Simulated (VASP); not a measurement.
Input of a VASP 6.6.1 run:

Contents of INCAR:

```
SYSTEM = LiF
  PREC = Accurate
  ENCUT = 750
  EDIFF = 1E-6
  ISMEAR = 0
  SIGMA = 0.02
  LREAL = .FALSE.
  LASPH = .TRUE.
  NELM = 120
  ALGO = Normal
  ISIF = 2
  LWAVE = .FALSE.
  LCHARG = .FALSE.
  GGA = PE
  NBANDS = 12
  GGA_COMPAT = .FALSE.
```

Contents of KPOINTS:

```
regular mesh
0
G
  10 10 10
  0 0 0
```

File POSCAR:

```
LiF
1.0
    0.0000000000      1.9708258703      1.9708258703
    1.9708258703      0.0000000000      1.9708258703
    1.9708258703      1.9708258703      0.0000000000
Li F
1 1
Direct
    0.0000000000      0.0000000000      0.0000000000
    0.5000000000      0.5000000000      0.5000000000
```

Potentials or basis: VASP PAW PBE potentials, release 64 (Li_sv, F).

Command:

```bash
$ cat potpaw_PBE.64/Li_sv/POTCAR potpaw_PBE.64/F/POTCAR > POTCAR
$ mpirun -np 1 vasp_std > vasp.out
```

Problem. Predict the band gap on the k mesh.

Solution. 9.68 eV.

Problem. Predict the pressure.

Solution. 7.0 GPa.

Caveat: the cell stands under pressure. A k mesh can miss the band edges.

Time and hardware: the PBE single point behind this (2 atoms in its input) needed 15 s of wall time on one MPI rank of Intel Xeon Platinum 8259CL (Skylake/Cascade Lake). The host was shared with other jobs.
